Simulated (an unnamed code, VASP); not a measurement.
**Two plane-wave programs on NiO**

```
Ni O
1.0
    -2.08233   -2.08233    4.18306
    -4.18306   -2.08233    2.08233
    -2.08233   -4.18306    2.08233
Ni O
2 2
Cartesian
  0.0000 0.0000 0.0000
  -4.1739 -4.1739 4.1739
  2.0961 2.0961 2.1053
  -2.0777 -2.0777 6.2792
```

Alike in both runs: functional PBE; k mesh 10 × 10 × 10; occupations gaussian, width 0.05 eV; collinear spin.

The unnamed code relaxed the structure, and its values are those at the end. VASP's run is a single point on that final structure, the one shown.

```csv
,VASP,unnamed code
version,VASP 6.6.1,unnamed code
potentials or method,"VASP PAW PBE potentials, release 64 (Ni, O)","scalar-relativistic, plane waves, PAW"
plane-wave cutoff (eV),520,420
valence electrons in the cell,32,48
```

```csv
,VASP,unnamed code,unnamed code less VASP
gap on the k mesh at the Fermi level (eV),0.93,0.96,+0.028
least direct gap on the mesh (eV),1.14,1.16,+0.015
pressure (GPa),-0.3,0.0,+0.28
net moment per atom (μB),0.00,0.00,0.000
size of the moment on the site where the two differ most (μB),1.35,1.37,+0.021
```

Site moments also hang on the region over which each program counts them. VASP's potentials hold 32 valence electrons a cell and the unnamed code's 48, so a difference there can come from the potentials and not from the codes.

How long it took:

|  | unnamed code | VASP |
| --- | --- | --- |
| wall time | 92 s | not given |
| run on | 2 threads | 1 core |
| processor | Intel Xeon at 2.5 GHz (Skylake/Cascade Lake) | virtual AMD Turin |
| launch command | `dft run input.yaml --threads 2 --pin off --max-ram 5120MiB --backend cpu --events-out ev --progress --plain --runs-dir out` | `mpirun -np 1 vasp_std > vasp.out` |

Each run was timed once on a shared host, so it is rough. The unnamed code's time covers its whole relaxation, of 7 steps. The unnamed code was a development build. These times show the scale of the cost.
